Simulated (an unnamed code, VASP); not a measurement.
# Two plane-wave programs on SnW

```
CELL_PARAMETERS angstrom
0.00000 3.37660 3.37660
3.37660 0.00000 3.37660
3.37660 3.37660 0.00000
ATOMIC_POSITIONS crystal
Sn 0.00000 0.00000 0.00000
Sn 0.25000 0.25000 0.25000
W 0.50000 0.50000 0.50000
W 0.75000 0.75000 0.75000
```

Alike in both runs: functional PBE; k mesh 12 × 12 × 12; occupations gaussian, width 0.1 eV; no spin polarisation.

The unnamed code relaxed the structure, and its values are those at the end. VASP's run is a single point on that final structure, the one shown.

|  | VASP | unnamed code |
| --- | --- | --- |
| version | VASP 6.6.1 | unnamed code |
| potentials or method | VASP PAW PBE potentials, release 64 (Sn_d, W_sv) | scalar-relativistic, plane waves, PAW |
| plane-wave cutoff (eV) | 520 | 420 |
| valence electrons in the cell | 56 | 56 |

|  | VASP | unnamed code | unnamed code less VASP |
| --- | --- | --- | --- |
| gap on the k mesh at the Fermi level (eV) | none | none | - |
| pressure (GPa) | 0.0 | 0.0 | -0.05 |

A gap of «none» marks a metal or a gap that the smearing closes. The functional is the same, so the differences come from potentials, cutoffs and numerics.

Neither program's run includes spin-orbit coupling.
